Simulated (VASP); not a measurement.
# Ta16C7 (a cell with a defect) in VASP: single point with PBE

Aim: the single point of Ta16C7 (a cell with a defect) with PBE.

Program: VASP 6.6.1. These are calculated values, not measurements. Logs are shortened: lines on timing, memory, paths and dates and some standing lists are left out, and cuts for length are marked.

## Step 1: The cell of the first run

The cell holds a defect, 23 atoms: a = 6.169 Å, b = 6.169 Å, c = 9.824 Å, α = 90.00°, β = 90.00°, γ = 120.00°.

## Step 2: Single point, PBE

INCAR reads:

```
SYSTEM = Ta16C7
  PREC = Accurate
  ENCUT = 520
  EDIFF = 1E-6
  ISMEAR = 1
  SIGMA = 0.15
  LREAL = .FALSE.
  LASPH = .TRUE.
  NELM = 120
  ALGO = Normal
  ISIF = 2
  LWAVE = .FALSE.
  LCHARG = .TRUE.
  GGA = PE
  LELF = .TRUE.
  LVHAR = .TRUE.
  NBANDS = 119
  GGA_COMPAT = .FALSE.
```

KPOINTS reads:

```
Automatic mesh
0
G
  3 3 2
  0 0 0
```

POSCAR reads:

```
Ta16C7
1.0
    6.1687840200      0.0000011600      0.0000000000
   -3.0843920000      5.3423236700      0.0000000000
    0.0000000000      0.0000000000      9.8242920000
Ta C
16 7
Direct
    0.1628498715      0.3305973056      0.1269327092
    0.3561108767      0.2082248579      0.3568986956
    0.1617957789      0.3103701525      0.6220356642
    0.3322069814      0.1659312819      0.8710779362
    0.1645190176      0.8305501657      0.1295565116
    0.3561548761      0.7116039427      0.3868602440
    0.1461611824      0.7883024486      0.6436792595
    0.3344746564      0.6653800540      0.8754924019
    0.6673857845      0.3311838322      0.1251210774
    0.8478699549      0.1830411403      0.3637522175
    0.6428419708      0.2849722983      0.6136898211
    0.8336783708      0.1691292196      0.8700747087
    0.6627925229      0.8273520109      0.1305585176
    0.8496872370      0.6861673386      0.3785224421
    0.6630935842      0.8134945577      0.6368226840
    0.8305383082      0.6659761288      0.8736706930
   -0.0027895147     -0.0017494254      0.0003257232
    0.0679084271     -0.0017509382      0.5002874507
   -0.0003215169      0.5002517941     -0.0000023411
   -0.0031451892      0.4892588254      0.5001182782
    0.4994840297     -0.0017474754      0.0003251125
    0.4977044431      0.4962888036      0.0005970914
    0.5058632513      0.5073139668      0.5004383013
```

Potentials or basis: VASP PAW PBE potentials, release 64 (Ta_pv, C).

The run is started by

```
$ cat potpaw_PBE.64/Ta_pv/POTCAR potpaw_PBE.64/C/POTCAR > POTCAR
$ mpirun -np 1 vasp_std > vasp.out
```

OUTCAR:

```text
SYSTEM = Ta16C7
   PREC = Accurate
   ENCUT = 520
   EDIFF = 1E-6
   ISMEAR = 1
   LREAL = .FALSE.
   LASPH = .TRUE.
   NELM = 120
   ISIF = 2
   GGA = PE

 ion  position               nearest neighbor table
   1  0.163  0.331  0.127-  17 2.17  19 2.17  22 2.18   2 2.83  10 2.87   8 3.05   9 3.06  13 3.07
                            12 3.08   5 3.08   4 3.08   5 3.09  13 3.09   9 3.11   6 3.27
   2  0.356  0.208  0.357-  18 2.13  23 2.13   9 2.83   1 2.83  11 2.98  14 3.01   5 3.01  10 3.06
                             3 3.06   6 3.08  10 3.11   6 3.12  14 3.18   7 3.60
   3  0.162  0.310  0.622-  18 2.09  20 2.19  23 2.20   4 2.97  12 3.01   7 3.01  10 3.05  11 3.05
                             2 3.06  15 3.07  15 3.10  11 3.13   8 3.13   6 3.15   7 3.18
   4  0.332  0.166  0.871-  22 2.18  21 2.19  17 2.19   3 2.97   7 3.01  11 3.03   9 3.07   8 3.07
                            16 3.08   1 3.08  12 3.08  12 3.09  16 3.09   8 3.10   5 3.11
   5  0.165  0.831  0.130-  19 2.18  21 2.19  17 2.19  14 2.97   2 3.01   6 3.03   8 3.07   9 3.07
                             1 3.08  16 3.08  13 3.08  13 3.09   1 3.09   9 3.10   4 3.11
   6  0.356  0.712  0.387-  23 2.20  20 2.23  15 2.97   7 2.98  10 2.98  13 3.01   5 3.03  14 3.05
                             2 3.08   2 3.12  14 3.13   3 3.15  10 3.21   1 3.27
   7  0.146  0.788  0.644-  18 2.13  20 2.13   8 2.83  16 2.83   6 2.98   3 3.01   4 3.01  15 3.06
                            14 3.06  11 3.08  15 3.11  11 3.12   3 3.18   2 3.60
   8  0.334  0.665  0.875-  22 2.16  21 2.16  19 2.17   7 2.83  15 2.93   1 3.05  16 3.06  13 3.06
                             5 3.07   4 3.07  12 3.08  12 3.09   4 3.10  16 3.11   3 3.13
   9  0.667  0.331  0.125-  19 2.16  21 2.16  22 2.17   2 2.83  10 2.93  16 3.05   1 3.06  12 3.06
                             4 3.07   5 3.07  13 3.08  13 3.09   5 3.10   1 3.11  14 3.13
  10  0.848  0.183  0.364-  20 2.11  18 2.55   1 2.87   9 2.93  11 2.97  13 2.98   6 2.98   3 3.05
                             2 3.06  14 3.07  14 3.10   2 3.11   6 3.21  15 3.33
  11  0.643  0.285  0.614-  20 2.20  23 2.23  10 2.97   2 2.98  15 2.98  12 3.01   4 3.03   3 3.05
                             7 3.08   7 3.12   3 3.13  14 3.15  15 3.21  16 3.27
  12  0.834  0.169  0.870-  19 2.18  21 2.20  17 2.20  15 2.98   3 3.01  11 3.01   9 3.06  16 3.07
                             1 3.08   8 3.08   4 3.08   4 3.09   8 3.09  16 3.09  13 3.14
  13  0.663  0.827  0.131-  22 2.18  21 2.20  17 2.20  10 2.98  14 3.00   6 3.01   8 3.06   1 3.07
                             9 3.08  16 3.08   5 3.08   5 3.09   9 3.09   1 3.09  12 3.14
  14  0.850  0.686  0.379-  18 2.09  23 2.19  20 2.20   5 2.97  13 3.00   2 3.01  15 3.05   6 3.05
                             7 3.06  10 3.07  10 3.10   6 3.13   9 3.13  11 3.15   2 3.18
  15  0.663  0.813  0.637-  23 2.11  18 2.55  16 2.87   8 2.93   6 2.97  12 2.98  11 2.98  14 3.05
                             7 3.06   3 3.07   3 3.10   7 3.11  11 3.21  10 3.33
  16  0.831  0.666  0.874-  17 2.17  22 2.17  19 2.18   7 2.83  15 2.87   9 3.05   8 3.06  12 3.07
                            13 3.08   4 3.08   5 3.08   4 3.09  12 3.09   8 3.11  11 3.27
  17  0.997  0.998  0.000-  16 2.17   1 2.17   5 2.19   4 2.19  13 2.20  12 2.20
  18  0.068  0.998  0.500-  14 2.09   3 2.09   7 2.13   2 2.13  15 2.55  10 2.55
  19  1.000  0.500  1.000-   9 2.16   8 2.17   1 2.17   5 2.18  16 2.18  12 2.18
  20  0.997  0.489  0.500-  10 2.11   7 2.13   3 2.19  14 2.20  11 2.20   6 2.23
  21  0.499  0.998  0.000-   8 2.16   9 2.16   5 2.19   4 2.19  13 2.20  12 2.20
  22  0.498  0.496  0.001-   8 2.16   9 2.17  16 2.17   4 2.18   1 2.18  13 2.18
  23  0.506  0.507  0.500-  15 2.11   2 2.13  14 2.19   3 2.20   6 2.20  11 2.23

  LATTYP: Found a hexagonal cell.
 ALAT       =     6.1687840200
 C/A-ratio  =     1.5925816122

  Lattice vectors:

 A1 = (   6.1687840200,   0.0000011600,   0.0000000000)
 A2 = (  -3.0843920000,   5.3423236700,   0.0000000000)
 A3 = (   0.0000000000,   0.0000000000,   9.8242920000)

Analysis of symmetry for initial positions (statically):
=====================================================================
 Subroutine PRICEL returns:
 Original cell was already a primitive cell.

 Routine SETGRP: Setting up the symmetry group for a
 hexagonal supercell.

 Subroutine GETGRP returns: Found  1 space group operations
 (whereof  1 operations were pure point group operations)
 out of a pool of 24 trial point group operations.

The static configuration has the point symmetry C_1 .

Analysis of symmetry for dynamics (positions and initial velocities):
=====================================================================
 Subroutine PRICEL returns:
 Original cell was already a primitive cell.

 Routine SETGRP: Setting up the symmetry group for a
 hexagonal supercell.

 Subroutine GETGRP returns: Found  1 space group operations
 (whereof  1 operations were pure point group operations)
 out of a pool of 24 trial point group operations.

The dynamic configuration has the point symmetry C_1 .

 Subroutine INISYM returns: Found  1 space group operations
 (whereof  1 operations are pure point group operations),
 and found     1 'primitive' translations

----------------------------------------------------------------------------------------

                                     Primitive cell

  volume of cell :     323.7659

  direct lattice vectors                    reciprocal lattice vectors
     6.168784020  0.000001160  0.000000000     0.162106485  0.093592222  0.000000000
    -3.084392000  5.342323670  0.000000000    -0.000000035  0.187184445  0.000000000
     0.000000000  0.000000000  9.824292000     0.000000000  0.000000000  0.101788505

  length of vectors
     6.168784020  6.168784013  9.824292000     0.187184445  0.187184445  0.101788505

  position of ions in fractional coordinates (direct lattice)
     0.162849872  0.330597306  0.126932709
     0.356110877  0.208224858  0.356898696
     0.161795779  0.310370152  0.622035664
     0.332206981  0.165931282  0.871077936
     0.164519018  0.830550166  0.129556512
     0.356154876  0.711603943  0.386860244
[... 15 lines left out ...]
     0.497704443  0.496288804  0.000597091
     0.505863251  0.507313967  0.500438301

  ion indices of the primitive-cell ions
   primitive index   ion index
                 1           1
                 2           2
                 3           3
                 4           4
                 5           5
                 6           6
[... 15 lines left out ...]
                22          22
                23          23

----------------------------------------------------------------------------------------

 KPOINTS: Automatic mesh

Automatic generation of k-mesh.
 Grid dimensions read from file:
 generate k-points for:    3    3    2

 Generating k-lattice:

  Cartesian coordinates                     Fractional coordinates (reciprocal lattice)
     0.054035495  0.031197407  0.000000000     0.333333333  0.000000000  0.000000000
    -0.000000012  0.062394815  0.000000000     0.000000000  0.333333333  0.000000000
     0.000000000  0.000000000  0.050894253     0.000000000  0.000000000  0.500000000

  Length of vectors
     0.062394815  0.062394815  0.050894253

  Shift w.r.t. Gamma in fractional coordinates (k-lattice)
     0.000000000  0.000000000  0.000000000

 Subroutine IBZKPT returns following result:
 ===========================================

 Found     10 irreducible k-points:

 Following reciprocal coordinates:
            Coordinates               Weight
  0.000000  0.000000  0.000000      1.000000
  0.333333  0.000000  0.000000      2.000000
 -0.000000  0.333333  0.000000      2.000000
 -0.333333  0.333333  0.000000      2.000000
  0.333333  0.333333  0.000000      2.000000
  0.000000  0.000000  0.500000      1.000000
  0.333333  0.000000  0.500000      2.000000
 -0.000000  0.333333  0.500000      2.000000
 -0.333333  0.333333  0.500000      2.000000
  0.333333  0.333333  0.500000      2.000000
   k-points           NKPTS =     10   k-points in BZ     NKDIM =     10   number of bands    NBANDS=    119
   number of dos      NEDOS =    301   number of ions     NIONS =     23
   total plane-waves  NPLWV = 184320
   dimension x,y,z NGX =    48 NGY =   48 NGZ =   80
   dimension x,y,z NGXF=    96 NGYF=   96 NGZF=  160
   ions per type =              16   7
   NGX,Y,Z   is equivalent  to a cutoff of  12.94, 12.94, 13.54 a.u.
   NGXF,Y,Z  is equivalent  to a cutoff of  25.87, 25.87, 27.08 a.u.
 SYSTEM =  Ta16C7
   PREC   = accura    normal or accurate (medium, high low for compatibility)
   ISTART =      0    job   : 0-new  1-cont  2-samecut
   ICHARG =      2    charge: 1-file 2-atom 10-const
   ISPIN  =      1    spin polarized calculation?
   LNONCOLLINEAR =      F non collinear calculations
   LSORBIT =      F    spin-orbit coupling
   LASPH  =      T    aspherical Exc in radial PAW
   ENCUT  =  520.0 eV  38.22 Ry    6.18 a.u.  11.47 11.47 18.27*2*pi/ulx,y,z
   NELM   =    120;   NELMIN=  2; NELMDL= -5     # of ELM steps
   EDIFF  = 0.1E-05   stopping-criterion for ELM
   LREAL  =      F    real-space projection
[... 7 lines left out ...]
   TEBEG  =    0.0;   TEEND  =   0.0 temperature during run
   PSTRESS=    0.0 pullay stress
   NELECT =     204.0000    total number of electrons
   NUPDOWN=      -1.0000    fix difference up-down
   EMIN   =  10.00;   EMAX   =-10.00  energy-range for DOS
   EFERMI =   0.00;   METHOD = LEGACY
   ISMEAR =     1;   SIGMA  =   0.15  broadening in eV -4-tet -1-fermi 0-gaus
   EFERMI_NEDOS =   21; number of points for ismear=-14 and -15
   IALGO  =     38    algorithm
   IMIX   =      4    mixing-type and parameters
     AMIX     =   0.40;   BMIX     =  1.00
     AMIX_MAG =   1.60;   BMIX_MAG =  1.00
  volume/ion in A,a.u.               =      14.08        94.99
  Fermi-wavevector in a.u.,A,eV,Ry     =   1.403485  2.652203 26.800361  1.969771
  Thomas-Fermi vector in A             =   2.526142
   LORBIT       =      0    0 simple, 1 ext, 2 COOP (PROOUT), +10 PAW based schemes
   GGA     = PE    functional components
   LHFCALC =     F    Hartree Fock is set to
   AEXX    =    0.0000 exact exchange contribution
   IVDW    =     0    specifies the selected vdW correction
   LEPSILON=     F    determine dielectric tensor
   LRPA    =     F    only Hartree local field effects (RPA)
 non-spin polarized calculation
 Methfessel and Paxton  Order N= 1 SIGMA  =   0.15
  energy-cutoff  :      520.00
  volume of cell :      323.77
 maximum number of plane-waves:      8773
 NGX is ok and might be reduce to    48
   NGX = 23   NGY = 23   NGZ = 37

 number of electron     204.0000009 magnetization

 Free energy of the ion-electron system (eV)
  ---------------------------------------------------
  ext. energy  EPLUGINS =         0.00000000
  ---------------------------------------------------
  free energy    TOTEN  =      -263.49574654 eV

  energy without entropy =     -263.48912924  energy(sigma->0) =     -263.49354077

 E-fermi :   6.4911     XC(G=0): -12.7705

 val. band max:        6.4645261616   @ k =  -0.3333   0.3333   0.5000
 cond. band min:       6.4994004878   @ k =  -0.0000   0.3333   0.0000
 fundamental gap:      0.0348743262
 Fermi energy:         6.4910514479

 k-point     1 :       0.0000    0.0000    0.0000
  band No.  band energies     occupation
      1     -28.3318      2.00000
      2     -28.3076      2.00000
      3     -28.2943      2.00000
      4     -28.2824      2.00000
      5     -28.2732      2.00000
      6     -28.2532      2.00000
[... 106 lines left out ...]
    113       8.2748     -0.00000
    114       8.4302     -0.00000
[... 1051 lines left out ...]
    113       8.5451     -0.00000
    114       8.6204     -0.00000
 [bands above 114 left out]

------------------------ aborting loop because EDIFF is reached ----------------------------------------

  FORCE on cell =-STRESS in cart. coord.  units (eV):
  Direction    XX          YY          ZZ          XY          YZ          ZX
  --------------------------------------------------------------------------------------
  -------------------------------------------------------------------------------------
  Total       17.4708217      9.1814649     19.6263415      0.0007755      5.3618634     -0.0015046
  in kB       86.4555430     45.4351004     97.1222786      0.0038377     26.5335437     -0.0074456
  external PRESSURE =      76.3376407 kB  Pullay stress =       0.0000000 kB

 VOLUME and BASIS-vectors are now :
 -----------------------------------------------------------------------------
  energy-cutoff  :      520.00
  volume of cell :      323.77
      direct lattice vectors                 reciprocal lattice vectors
     6.168784020  0.000001160  0.000000000     0.162106485  0.093592222  0.000000000
    -3.084392000  5.342323670  0.000000000    -0.000000035  0.187184445  0.000000000
     0.000000000  0.000000000  9.824292000     0.000000000  0.000000000  0.101788505

 POSITION                                       TOTAL-FORCE (eV/Angst)
 -----------------------------------------------------------------------------------
     -0.01511      1.76616      1.24702         0.090232      0.032328      0.157625
      1.55452      1.11241      3.50628         0.084327     -0.875103      0.468063
      0.04078      1.65810      6.11106         0.213316      0.593410      0.420068
      1.53752      0.88646      8.55772         0.047833     -0.005452      0.003509
     -1.54686      4.43707      1.27280         0.047508      0.010266     -0.009216
      0.00218      3.80162      3.80063         0.389171     -0.420660     -0.371813
[... 15 lines left out ...]
      1.53948      2.65134      0.00587         0.041144      0.023305     -0.017112
      1.55581      2.71024      4.91645         0.207225     -0.230664     -0.000191
 -----------------------------------------------------------------------------------
    total drift:                                0.000231      0.000152     -0.000184

  FREE ENERGIE OF THE ION-ELECTRON SYSTEM (eV)
  ---------------------------------------------------
  free  energy   TOTEN  =      -263.4957465414 eV

  energy  without entropy=     -263.4891292409  energy(sigma->0) =     -263.49354077
```

It took 12 min on 1 thread of Intel Xeon 6975P-C, shared host; peak memory 0.59 GiB.

Results:

| Quantity | Value |
| --- | --- |
| Free energy | -263.4957 eV |
| Pressure | 7.6 GPa |
| Largest force | 3.385 eV/Å |
| Band gap on the k mesh | zero (band 102 reaches 6.67 eV, above the bottom of band 103 at 6.22 eV) |

Forces on the atoms (eV/Å):
```
Ta   0.090  0.032  0.158
Ta   0.084 -0.875  0.468
Ta   0.213  0.593  0.420
Ta   0.048 -0.005  0.004
Ta   0.048  0.010 -0.009
Ta   0.389 -0.421 -0.372
Ta   0.084  0.878 -0.465
Ta  -0.008  0.032 -0.202
Ta  -0.009 -0.037  0.198
Ta   0.508 -0.347  0.412
Ta   0.389  0.418  0.378
Ta   0.073 -0.035  0.043
Ta   0.073  0.039 -0.048
Ta   0.214 -0.594 -0.414
Ta   0.508  0.349 -0.409
Ta   0.090 -0.038 -0.160
C    0.060  0.002 -0.002
C   -3.385  0.002  0.001
C    0.041 -0.025  0.018
C    0.206  0.228  0.002
C    0.036  0.001 -0.002
C    0.041  0.023 -0.017
C    0.207 -0.231  0.000
```

Levels at points of the mesh, in eV from the Fermi level:
| k point | band 99 | band 100 | band 101 | band 102 | band 103 | band 104 | band 105 | band 106 | band 107 | band 108 |
| --- | --- | --- | --- | --- | --- | --- | --- | --- | --- | --- |
| (0.00, 0.00, 0.00) | -0.16 | -0.11 | 0.13 | 0.18 | 0.35 | 0.58 | 0.82 | 0.97 | 1.05 | 1.17 |
| (0.00, 0.00, 0.50) | -0.10 | 0.03 | 0.17 | 0.18 | 0.26 | 0.48 | 0.67 | 0.84 | 1.33 | 1.65 |

Caveat: the k points lie up to 0.39 Å⁻¹ apart; spin-orbit coupling is left out, which moves the levels of the heavy elements.
